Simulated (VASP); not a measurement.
A run of VASP 6.6.1 is set up as follows.

File POSCAR:

```
C
1.0
    0.0000000000      1.7789244163      1.7789244163
    1.7789244163      0.0000000000      1.7789244163
    1.7789244163      1.7789244163      0.0000000000
C
2
Direct
    0.0000000000      0.0000000000      0.0000000000
    0.2500000000      0.2500000000      0.2500000000
```

INCAR.step1

```
ALGO     = Normal         # electronic algorithm
EDIFF    = 1E-5           # SCF threshold, eV
ENCUT    = 660            # plane-wave cutoff, eV
GGA      = PE             # functional
GGA_COMPAT= F            
ISMEAR   = 0              # smearing method
LASPH    = T              # aspherical terms in the spheres
LCHARG   = F              # write CHGCAR
LREAL    = F              # projectors in reciprocal space
LWAVE    = T              # write WAVECAR
NBANDS   = 11             # bands
NELM     = 120            # most SCF steps
PREC     = Accurate       # precision mode
SIGMA    = 0.02           # smearing width, eV
```

The input INCAR.step2:

```
ALGO     = Normal         # electronic algorithm
BPARAM   = 11.95        
CPARAM   = 0.0093       
EDIFF    = 1E-6           # SCF threshold, eV
ENCUT    = 660            # plane-wave cutoff, eV
GGA_COMPAT= F            
ISIF     = 2              # what is computed and relaxed
ISMEAR   = 0              # smearing method
ISTART   = 1            
IVDW_NL  = 2            
LASPH    = T              # aspherical terms in the spheres
LCHARG   = F              # write CHGCAR
LMIXTAU  = T            
LREAL    = F              # projectors in reciprocal space
LUSE_VDW = T            
LWAVE    = F              # write WAVECAR
METAGGA  = R2SCAN         # meta-GGA
NBANDS   = 11             # bands
NELM     = 120            # most SCF steps
PREC     = Accurate       # precision mode
SIGMA    = 0.02           # smearing width, eV
```

File KPOINTS:

```
k-points
0
Gamma
  12 12 12
```

Potentials or basis: VASP PAW PBE potentials, release 64 (C).

Launch:

```bash
$ cat potpaw_PBE.64/C/POTCAR > POTCAR
$ cp INCAR.step1 INCAR
$ mpirun -np 1 vasp_std > vasp.out
$ cp INCAR.step2 INCAR
$ mpirun -np 1 vasp_std > vasp.out
```

(1) Predict the pressure.

(2) Predict the band gap on the k mesh.

Answers

(1) 0.2 GPa.

(2) 4.33 eV (least direct gap 5.85 eV).

Caveat: the PAW data sets were made with another functional, which shifts forces and pressure a little.

Timing: the VASP run behind this (2 atoms in its input) took 53 s on one MPI rank of Intel Xeon 8481C. The host was shared, so the time is rough.
